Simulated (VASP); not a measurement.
# Cs3N (Pm-3m) in VASP: further runs

Runs on Cs3N. Level: PBE. Tasks: single point, relaxation of cell and atoms.

Everything below comes from runs of VASP 6.6.1. Logs are shortened: lines on timing, memory, paths and dates and some standing lists are left out, and cuts for length are marked.

### 1 The cell of the first run

Symmetry: Pm-3m, No. 221, cubic system. Conventional cell: a = 6.025 Å, b = 6.025 Å, c = 6.025 Å, α = 90.00°, β = 90.00°, γ = 90.00°. Cs (site symmetry 4/mmm) has 2 N at 3.01 Å within 4.0 Å. Within 4.0 Å of N (site symmetry m-3m) lie 6 Cs at 3.01 Å.

The cell was generated, and may not be a known phase.

### 2 Single point, PBE

File INCAR:

```
PREC = Accurate ; ENCUT = 600
EDIFF = 1E-6 ; ISMEAR = 0
SIGMA = 0.15 ; LREAL = F
LASPH = T ; NELM = 120
ALGO = Normal ; ISIF = 2
LWAVE = F ; LCHARG = F
GGA = PE ; NBANDS = 24
GGA_COMPAT = F
```

File KPOINTS:

```
Automatic mesh
0
Gamma
  3 3 3
```

File POSCAR:

```
Cs3N
1.0
    6.0252815807      0.0000000000      0.0000000000
    0.0000000000      6.0252815807      0.0000000000
    0.0000000000      0.0000000000      6.0252815807
Cs N
3 1
Direct
    0.5000000000      0.0000000000      0.0000000000
    0.0000000000      0.5000000000      0.0000000000
    0.0000000000      0.0000000000      0.5000000000
    0.0000000000      0.0000000000      0.0000000000
```

Potentials or basis: VASP PAW PBE potentials, release 64 (Cs_sv, N).

Launch:

```console
$ cat potpaw_PBE.64/Cs_sv/POTCAR potpaw_PBE.64/N/POTCAR > POTCAR
$ mpirun -np 1 vasp_std > vasp.out
```

OUTCAR:

```text
PREC = Accurate
   ENCUT = 600
   EDIFF = 1E-6
   ISMEAR = 0
   LREAL = F
   LASPH = T
   NELM = 120
   ISIF = 2
   GGA = PE

 ion  position               nearest neighbor table
   1  0.500  0.000  0.000-
   2  0.000  0.500  0.000-
   3  0.000  0.000  0.500-
   4  0.000  0.000  0.000-

  LATTYP: Found a simple cubic cell.
 ALAT       =     6.0252815807

  Lattice vectors:

 A1 = (   6.0252815807,   0.0000000000,   0.0000000000)
 A2 = (   0.0000000000,   6.0252815807,   0.0000000000)
 A3 = (   0.0000000000,   0.0000000000,   6.0252815807)

Analysis of symmetry for initial positions (statically):
=====================================================================
 Subroutine PRICEL returns:
 Original cell was already a primitive cell.

 Routine SETGRP: Setting up the symmetry group for a
 simple cubic supercell.

 Subroutine GETGRP returns: Found 48 space group operations
 (whereof 48 operations were pure point group operations)
 out of a pool of 48 trial point group operations.

The static configuration has the point symmetry O_h .

Analysis of symmetry for dynamics (positions and initial velocities):
=====================================================================
 Subroutine PRICEL returns:
 Original cell was already a primitive cell.

 Routine SETGRP: Setting up the symmetry group for a
 simple cubic supercell.

 Subroutine GETGRP returns: Found 48 space group operations
 (whereof 48 operations were pure point group operations)
 out of a pool of 48 trial point group operations.

The dynamic configuration has the point symmetry O_h .

 Subroutine INISYM returns: Found 48 space group operations
 (whereof 48 operations are pure point group operations),
 and found     1 'primitive' translations

----------------------------------------------------------------------------------------

                                     Primitive cell

  volume of cell :     218.7419

  direct lattice vectors                    reciprocal lattice vectors
     6.025281581  0.000000000  0.000000000     0.165967347  0.000000000  0.000000000
     0.000000000  6.025281581  0.000000000     0.000000000  0.165967347  0.000000000
     0.000000000  0.000000000  6.025281581     0.000000000  0.000000000  0.165967347

  length of vectors
     6.025281581  6.025281581  6.025281581     0.165967347  0.165967347  0.165967347

  position of ions in fractional coordinates (direct lattice)
     0.500000000  0.000000000  0.000000000
     0.000000000  0.500000000  0.000000000
     0.000000000  0.000000000  0.500000000
     0.000000000  0.000000000  0.000000000

  ion indices of the primitive-cell ions
   primitive index   ion index
                 1           1
                 2           2
                 3           3
                 4           4

----------------------------------------------------------------------------------------

 KPOINTS: Automatic mesh

Automatic generation of k-mesh.
 Grid dimensions read from file:
 generate k-points for:    3    3    3

 Generating k-lattice:

  Cartesian coordinates                     Fractional coordinates (reciprocal lattice)
     0.055322449  0.000000000  0.000000000     0.333333333  0.000000000  0.000000000
     0.000000000  0.055322449  0.000000000     0.000000000  0.333333333  0.000000000
     0.000000000  0.000000000  0.055322449     0.000000000  0.000000000  0.333333333

  Length of vectors
     0.055322449  0.055322449  0.055322449

  Shift w.r.t. Gamma in fractional coordinates (k-lattice)
     0.000000000  0.000000000  0.000000000

 Subroutine IBZKPT returns following result:
 ===========================================

 Found      4 irreducible k-points:

 Following reciprocal coordinates:
            Coordinates               Weight
  0.000000  0.000000  0.000000      1.000000
  0.333333  0.000000  0.000000      6.000000
  0.333333  0.333333  0.000000     12.000000
  0.333333  0.333333  0.333333      8.000000
   k-points           NKPTS =      4   k-points in BZ     NKDIM =      4   number of bands    NBANDS=     24
   number of dos      NEDOS =    301   number of ions     NIONS =      4
   total plane-waves  NPLWV = 110592
   dimension x,y,z NGX =    48 NGY =   48 NGZ =   48
   dimension x,y,z NGXF=    96 NGYF=   96 NGZF=   96
   ions per type =               3   1
   NGX,Y,Z   is equivalent  to a cutoff of  13.24, 13.24, 13.24 a.u.
   NGXF,Y,Z  is equivalent  to a cutoff of  26.49, 26.49, 26.49 a.u.
 SYSTEM =  unknown system
   PREC   = accura    normal or accurate (medium, high low for compatibility)
   ISTART =      0    job   : 0-new  1-cont  2-samecut
   ICHARG =      2    charge: 1-file 2-atom 10-const
   ISPIN  =      1    spin polarized calculation?
   LNONCOLLINEAR =      F non collinear calculations
   LSORBIT =      F    spin-orbit coupling
   LASPH  =      T    aspherical Exc in radial PAW
   ENCUT  =  600.0 eV  44.10 Ry    6.64 a.u.  12.03 12.03 12.03*2*pi/ulx,y,z
   NELM   =    120;   NELMIN=  2; NELMDL= -5     # of ELM steps
   EDIFF  = 0.1E-05   stopping-criterion for ELM
   LREAL  =      F    real-space projection
   EDIFFG = 0.1E-04   stopping-criterion for IOM
   NSW    =      0    number of steps for IOM
   IBRION =     -1    ionic relax: 0-MD 1-quasi-New 2-CG
   NFREE  =      0    steps in history (QN), initial steepest desc. (CG)
   ISIF   =      2    stress and relaxation
   ISYM   =      2    0-nonsym 1-usesym 2-fastsym
   POTIM  = 0.5000    time-step for ionic-motion
   TEBEG  =    0.0;   TEEND  =   0.0 temperature during run
   PSTRESS=    0.0 pullay stress
   NELECT =      32.0000    total number of electrons
   NUPDOWN=      -1.0000    fix difference up-down
   EMIN   =  10.00;   EMAX   =-10.00  energy-range for DOS
   EFERMI =   0.00;   METHOD = LEGACY
   ISMEAR =     0;   SIGMA  =   0.15  broadening in eV -4-tet -1-fermi 0-gaus
   EFERMI_NEDOS =   21; number of points for ismear=-14 and -15
   IALGO  =     38    algorithm
   IMIX   =      4    mixing-type and parameters
     AMIX     =   0.40;   BMIX     =  1.00
     AMIX_MAG =   1.60;   BMIX_MAG =  1.00
  volume/ion in A,a.u.               =      54.69       369.04
  Fermi-wavevector in a.u.,A,eV,Ry     =   0.862609  1.630095 10.124025  0.744095
  Thomas-Fermi vector in A             =   1.980437
   LORBIT       =      0    0 simple, 1 ext, 2 COOP (PROOUT), +10 PAW based schemes
   GGA     = PE    functional components
   LHFCALC =     F    Hartree Fock is set to
   AEXX    =    0.0000 exact exchange contribution
   IVDW    =     0    specifies the selected vdW correction
   LEPSILON=     F    determine dielectric tensor
   LRPA    =     F    only Hartree local field effects (RPA)
 non-spin polarized calculation
 Gauss-broadening in eV      SIGMA  =   0.15
  energy-cutoff  :      600.00
  volume of cell :      218.74
 maximum number of plane-waves:      7309
   NGX = 25   NGY = 25   NGZ = 25

 number of electron      31.9999998 magnetization

 Free energy of the ion-electron system (eV)
  ---------------------------------------------------
  ext. energy  EPLUGINS =         0.00000000
  ---------------------------------------------------
  free energy    TOTEN  =        -8.59999262 eV

  energy without entropy =       -8.48252287  energy(sigma->0) =       -8.54125774

 E-fermi :   1.5506     XC(G=0):  -6.7200

 val. band max:        1.4784666535   @ k =   0.3333   0.3333   0.0000
 cond. band min:       1.5664003604   @ k =   0.3333   0.3333   0.0000
 fundamental gap:      0.0879337069
 Fermi energy:         1.5505941533

 k-point     1 :       0.0000    0.0000    0.0000
  band No.  band energies     occupation
      1     -21.4167      2.00000
      2     -21.2631      2.00000
      3     -21.2631      2.00000
      4      -9.9041      2.00000
      5      -8.6537      2.00000
      6      -8.6537      2.00000
      7      -8.6537      2.00000
      8      -8.2518      2.00000
      9      -8.2518      2.00000
     10      -8.2518      2.00000
     11      -7.7411      2.00000
     12      -7.7411      2.00000
     13      -7.7411      2.00000
     14       0.3150      2.00000
     15       1.6782      0.22908
     16       1.6782      0.22908
     17       1.6782      0.22908
     18       2.5625      0.00000
     19       2.5625      0.00000
     20       3.4693      0.00000
     21       3.4693      0.00000
     22       3.4693      0.00000
     23       5.5476      0.00000
     24       5.5476      0.00000

 k-point     2 :       0.3333    0.0000    0.0000
  band No.  band energies     occupation
      1     -21.3843      2.00000
      2     -21.2948      2.00000
      3     -21.2627      2.00000
      4     -10.1591      2.00000
      5      -8.5528      2.00000
      6      -8.5528      2.00000
      7      -8.4841      2.00000
      8      -8.3029      2.00000
      9      -8.3029      2.00000
     10      -8.2756      2.00000
     11      -7.8114      2.00000
     12      -7.8114      2.00000
     13      -7.4959      2.00000
     14       0.7648      2.00000
     15       1.0402      2.00000
     16       1.5804      0.77888
     17       1.5804      0.77888
     18       2.2153      0.00000
     19       3.3088      0.00000
     20       3.7172      0.00000
     21       3.7172      0.00000
     22       3.7427      0.00000
     23       4.8385      0.00000
     24       5.3755      0.00000

 k-point     3 :       0.3333    0.3333    0.0000
  band No.  band energies     occupation
      1     -21.3569      2.00000
      2     -21.3001      2.00000
      3     -21.2830      2.00000
      4     -10.3856      2.00000
      5      -8.6340      2.00000
      6      -8.4504      2.00000
      7      -8.4009      2.00000
      8      -8.3675      2.00000
      9      -8.3157      2.00000
     10      -8.0778      2.00000
     11      -7.9201      2.00000
     12      -7.6347      2.00000
     13      -7.4047      2.00000
     14       0.6533      2.00000
     15       0.7259      2.00000
     16       1.4785      1.50351
     17       1.5664      0.88154
     18       2.7034      0.00000
     19       2.8563      0.00000
     20       3.4921      0.00000
     21       3.8423      0.00000
     22       4.5340      0.00000
     23       4.7872      0.00000
     24       4.8418      0.00000

 k-point     4 :       0.3333    0.3333    0.3333
  band No.  band energies     occupation
      1     -21.3383      2.00000
      2     -21.2995      2.00000
      3     -21.2995      2.00000
      4     -10.5934      2.00000
      5      -8.6442      2.00000
      6      -8.6120      2.00000
      7      -8.6120      2.00000
      8      -8.1086      2.00000
      9      -8.1086      2.00000
     10      -8.0547      2.00000
     11      -7.6552      2.00000
     12      -7.6552      2.00000
     13      -7.3272      2.00000
     14       0.5073      2.00000
     15       0.5975      2.00000
     16       0.5975      2.00000
     17       1.6968      0.16821
     18       2.7187      0.00000
     19       3.3665      0.00000
     20       3.3665      0.00000
     21       4.5742      0.00000
     22       4.5742      0.00000
     23       4.8380      0.00000
     24       4.8779      0.00000

------------------------ aborting loop because EDIFF is reached ----------------------------------------

  FORCE on cell =-STRESS in cart. coord.  units (eV):
  Direction    XX          YY          ZZ          XY          YZ          ZX
  --------------------------------------------------------------------------------------
  -------------------------------------------------------------------------------------
  Total        0.8877481      0.8877481      0.8877481     -0.0000000     -0.0000000      0.0000000
  in kB        6.5023194      6.5023194      6.5023194     -0.0000000     -0.0000000      0.0000000
  external PRESSURE =       6.5023194 kB  Pullay stress =       0.0000000 kB

 VOLUME and BASIS-vectors are now :
 -----------------------------------------------------------------------------
  energy-cutoff  :      600.00
  volume of cell :      218.74
      direct lattice vectors                 reciprocal lattice vectors
     6.025281581  0.000000000  0.000000000     0.165967347  0.000000000  0.000000000
     0.000000000  6.025281581  0.000000000     0.000000000  0.165967347  0.000000000
     0.000000000  0.000000000  6.025281581     0.000000000  0.000000000  0.165967347

 POSITION                                       TOTAL-FORCE (eV/Angst)
 -----------------------------------------------------------------------------------
      3.01264      0.00000      0.00000         0.000000      0.000000      0.000000
      0.00000      3.01264      0.00000         0.000000      0.000000      0.000000
      0.00000      0.00000      3.01264         0.000000      0.000000      0.000000
      0.00000      0.00000      0.00000         0.000000      0.000000      0.000000
 -----------------------------------------------------------------------------------
    total drift:                                0.000000      0.000000      0.000000

  FREE ENERGIE OF THE ION-ELECTRON SYSTEM (eV)
  ---------------------------------------------------
  free  energy   TOTEN  =        -8.5999926154 eV

  energy  without entropy=       -8.4825228694  energy(sigma->0) =       -8.54125774
```

Wall time 48 s (1 thread of Intel Xeon 8259CL, shared host); peak memory 0.32 GiB.

Results:

* Free energy: -8.6000 eV
* Pressure: 0.7 GPa
* Band gap on the k mesh: zero (bands 16 and 17 overlap by 0.11 eV)

Caveat: semilocal functionals underestimate gaps, and a narrow one can read as zero; spin-orbit coupling is left out, which moves the levels of the heavy elements.

### 3 Relaxation of cell and atoms, PBE

This run uses another cell than the first one, of 51.66 Å³/atom.

File INCAR:

```
PREC     = Accurate       # precision mode
ENCUT    = 600            # plane-wave cutoff, eV
EDIFF    = 1E-7           # SCF threshold, eV
ISMEAR   = 0              # smearing method
SIGMA    = 0.15           # smearing width, eV
LREAL    = False          # projectors in reciprocal space
LASPH    = True           # aspherical terms in the spheres
NELM     = 120            # most SCF steps
ALGO     = Normal         # electronic algorithm
ISIF     = 3              # what is computed and relaxed
LWAVE    = False          # write WAVECAR
LCHARG   = False          # write CHGCAR
GGA      = PE             # functional
IBRION   = 2              # ionic algorithm
NSW      = 36             # ionic steps
EDIFFG   = -0.08          # ionic threshold
GGA_COMPAT= False        
NELMIN   = 4
```

KPOINTS is that of step 2.

File POSCAR:

```
Cs3N
1.0
    5.9121815300      0.0000000000      0.0000000000
    0.0000000000      5.9121815300      0.0000000000
    0.0000000000      0.0000000000      5.9121815300
Cs N
3 1
Direct
    0.0000000000      0.5000000000      0.5000000000
    0.5000000000      0.0000000000      0.5000000000
    0.5000000000      0.5000000000      0.0000000000
    0.5000000000      0.5000000000      0.5000000000
```

Potentials or basis: VASP PAW PBE potentials, release 64 (Cs_sv, N).

Launch:

```console
$ cat potpaw_PBE.64/Cs_sv/POTCAR potpaw_PBE.64/N/POTCAR > POTCAR
$ mpirun -np 1 vasp_std > vasp.out
```

Wall time 76 s (1 thread of Intel Xeon 8481C, shared host); peak memory 0.34 GiB.

It converged, with:

| Quantity | Value |
| --- | --- |
| Free energy | -8.6343 eV |
| Relaxed volume | 59.54 Å³/atom |
| Relaxed cell | a = 6.199 Å, b = 6.199 Å, c = 6.199 Å, α = 90.00°, β = 90.00°, γ = 90.00° |
| Space group after relaxing (to 0.1 Å) | Pm-3m (No. 221) |
| Energy gained by relaxing | 27.1 meV/atom |
| Ionic steps | 4 |
| Pressure after relaxing | 0.0 GPa |
| Band gap on the k mesh | zero (bands 16 and 17 overlap by 0.09 eV) |

Step by step:
| step | energy change (eV) | largest force (eV/Å) | pressure (GPa) | volume (Å³) |
| --- | --- | --- | --- | --- |
| 1 | 0.0000 | 0.0000 | 1.27 | 206.65 |
| 2 | -0.0738 | 0.0000 | 0.65 | 219.14 |
| 3 | -0.1023 | 0.0000 | -0.23 | 245.84 |
| 4 | -0.1083 | 0.0000 | -0.02 | 238.16 |

Final structure:
```
Cs N
1.0
     6.19858    0.00000    0.00000
     0.00000    6.19858    0.00000
     0.00000    0.00000    6.19858
Cs N
3 1
Direct
  0.00000 0.50000 0.50000
  0.50000 0.00000 0.50000
  0.50000 0.50000 0.00000
  0.50000 0.50000 0.50000
```

Levels at points of the mesh, in eV from the Fermi level:
| k point | band 12 | band 13 | band 14 | band 15 | band 16 | band 17 | band 18 | band 19 |
| --- | --- | --- | --- | --- | --- | --- | --- | --- |
| (0.00, 0.00, 0.00) | -9.37 | -9.37 | -1.18 | 0.11 | 0.11 | 0.11 | 1.04 | 1.04 |

Caveat: the volume moved by over 15 % at a fixed basis, so the end points are rough; semilocal functionals underestimate gaps, and a narrow one can read as zero; spin-orbit coupling is left out, which moves the levels of the heavy elements.

The gap in the log of VASP goes by the Fermi energy; the results here count the filled bands.